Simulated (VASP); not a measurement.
Input of a VASP 6.6.1 run:

Contents of INCAR:

```
  PREC = Accurate
  ENCUT = 520
  EDIFF = 1E-6
  ISMEAR = 0
  SIGMA = 0.1
  LREAL = False
  LASPH = True
  NELM = 120
  ALGO = Normal
  ISIF = 2
  LWAVE = False
  LCHARG = False
  LDIPOL = True
  IDIPOL = 3
  DIPOL = 0.5 0.5 0.500
  GGA = PE
  NBANDS = 12
  GGA_COMPAT = False
  NELMDL = -8
```

File KPOINTS:

```
Automatic mesh
0
Gamma
  6 6 1
```

File POSCAR:

```
BO
1.0
    3.4660870000      0.0000000000      0.0000000000
    0.0000000000      3.4660870000      0.0000000000
    0.0000000000      0.0000000000     14.0000000000
B O
1 1
Direct
    0.0000000000      0.0000000000      0.5000000000
    0.5000000000      0.5000000000      0.5000000000
```

Potentials or basis: VASP PAW PBE potentials, release 64 (B, O).

Command:

```bash
$ cat potpaw_PBE.64/B/POTCAR potpaw_PBE.64/O/POTCAR > POTCAR
$ mpirun -np 1 vasp_std > vasp.out
```

(1) Predict the band gap on the k mesh.

Results:

(1) zero (an odd number of electrons rules out a gap without spin polarisation).

Caveat: an odd number of electrons without spin polarisation forces a metal; a magnetic or distorted state may lie lower.

Time and hardware: the PBE single point behind this (2 atoms in its input) needed 33 s of wall time on one MPI rank of Intel Xeon 8481C. The host was shared with other jobs.
